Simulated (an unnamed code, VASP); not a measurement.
## Two plane-wave programs on Pt

```
Pt
1.0
     4.06260    0.00000    0.00000
     0.00000    4.06260    0.00000
     0.00000    0.00000   30.57659
Pt
8
Direct
  0.00000 0.00000 0.56457
  0.50000 0.50000 0.56347
  0.50000 0.00000 0.62608
  0.00000 0.50000 0.62646
  0.00000 0.00000 0.68765
  0.50000 0.50000 0.68885
  0.50000 0.00000 0.74873
  0.00000 0.50000 0.74870
```

Alike in both runs: task single point; functional PBE; k mesh 9 × 9 × 1; occupations gaussian, width 0.1 eV; no spin polarisation.

|  | VASP | unnamed code |
| --- | --- | --- |
| version | VASP 6.6.1 | unnamed code |
| potentials or method | VASP PAW PBE potentials, release 64 (Pt) | scalar-relativistic, plane waves, PAW |
| plane-wave cutoff (eV) | 520 | 420 |
| valence electrons in the cell | 80 | 144 |

```csv
,VASP,unnamed code,unnamed code less VASP
gap on the k mesh at the Fermi level (eV),none,none,-
rms of the force components (eV/Å),0.144,0.142,-0.0025
```

Atom by atom the forces differ by 0.008 eV/Å (rms over components). A gap of «none» marks a metal or a gap that the smearing closes. The functional is the same, so the differences come from potentials, cutoffs and numerics. VASP's potentials hold 80 valence electrons a cell and the unnamed code's 144, so a difference there can come from the potentials and not from the codes. The unnamed code's warnings: xc potential rough in thin density.

Neither program's run includes spin-orbit coupling.

Cost of the runs:

|  | VASP | unnamed code |
| --- | --- | --- |
| wall time | not given | 83 s |
| run on | 1 core | 4 threads |
| processor | Intel Xeon Platinum 8488C (Sapphire Rapids) | Intel Xeon at 2.5 GHz (Skylake/Cascade Lake) |
| launch command | `mpirun -np 1 vasp_std > vasp.out` | `dft run input.yaml --threads 4 --pin off --max-ram 10240MiB --backend cpu --events-out ev --progress --plain --runs-dir out` |

Each time is that of a single run on a shared host, so it is rough. A time includes anything else that the run computed. The unnamed code was a development build.
